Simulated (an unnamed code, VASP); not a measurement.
**CoO in VASP and in the unnamed code**

```
Co O
1.0
     1.54534    0.89220    2.29849
    -1.54534    0.89220    2.29849
     0.00000   -1.78441    2.29849
Co O
1 1
Direct
  0.00000 0.00000 0.00000
  0.50000 0.50000 0.50000
```

Alike in both runs: task single point; functional revPBE; k mesh 12 × 12 × 12; occupations gaussian, width 0.15 eV; collinear spin.

```csv
,VASP,unnamed code
version,VASP 6.6.1,unnamed code
potentials or method,"VASP PAW PBE potentials, release 64 (Co, O)","scalar-relativistic, plane waves, PAW"
plane-wave cutoff (eV),600,420
valence electrons in the cell,15,23
```

|  | VASP | unnamed code | unnamed code less VASP |
| --- | --- | --- | --- |
| gap on the k mesh at the Fermi level (eV) | none | none | - |
| pressure (GPa) | 3.8 | 4.6 | +0.80 |
| traceless stress, the component that is largest in VASP (GPa) | 0.34 | 0.18 | -0.163 |
| net moment per atom (μB) | 1.43 | 1.45 | +0.017 |
| size of the moment on the site where the two differ most (μB) | 2.53 | 2.47 | -0.057 |

VASP's potentials were made for PBE, not for revPBE. Site moments also hang on the region over which each program counts them. A gap of «none» marks a metal or a gap that the smearing closes. With one functional, cell and mesh, what is left measures potentials, basis and numerics. VASP's potentials hold 15 valence electrons a cell and the unnamed code's 23, so a difference there can come from the potentials and not from the codes.

Run times:

- unnamed code: 8.1 s of wall time on 1 thread of an Intel Xeon 6975P-C (Granite Rapids), started by `dft run input.yaml --threads 1 --pin off --max-ram 2560MiB --backend cpu --events-out ev --progress --plain --runs-dir out`.

Each run was timed once on a shared host, so it is rough. A time includes anything else that the run computed. The unnamed code was a development build.
